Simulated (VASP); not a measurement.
RbAgBr2, 4 atoms in the cell. It takes space group P4/mmm (No. 123, tetragonal). The conventional cell has a = 4.518 Å, b = 4.518 Å, c = 6.356 Å, α = 90.00°, β = 90.00°, γ = 90.00°. Within 4.2 Å of Rb (site symmetry 4/mmm) lie 6 Br at 3.18 to 3.19 Å. Br (site symmetry 4/mmm) has 2 Rb at 3.18 Å and 4 Ag at 3.19 Å within 4.2 Å. Br (site symmetry 4/mmm) has 2 Ag at 3.18 Å and 4 Rb at 3.19 Å within 4.2 Å. Ag (site symmetry 4/mmm) has 6 Br at 3.18 to 3.19 Å within 4.2 Å. 

* Program: VASP 6.6.1
* Task: single point
* Functional: PBE
* Potentials or basis: VASP PAW PBE potentials, release 64 (Rb_sv, Br, Ag)
* Cutoff: 520 eV
* k mesh: 6 × 6 × 4
* Occupations: fermi-dirac, width 0.02 eV
* Spin: no spin polarisation
* Dipole correction: no
* Further INCAR settings: ALGO = Normal; EDIFF = 1e-07; NBANDS = 25

Potentials or basis: VASP PAW PBE potentials, release 64 (Rb_sv, Br, Ag).

Command:

```sh
$ cat potpaw_PBE.64/Rb_sv/POTCAR potpaw_PBE.64/Br/POTCAR potpaw_PBE.64/Ag/POTCAR > POTCAR
$ mpirun -np 1 vasp_std > vasp.out
```

Hardware: 1 thread of Intel(R) Xeon(R) Platinum 8259CL CPU @ 2.50GHz (Skylake/Cascade Lake), on a shared host.

Q: How long does it take, and how much memory?

A: Run time: 76 s on 1 thread of Intel(R) Xeon(R) Platinum 8259CL CPU @ 2.50GHz (Skylake/Cascade Lake), on a shared host, peak memory 0.29 GiB. Counts: scf iterations 16, k points 30.
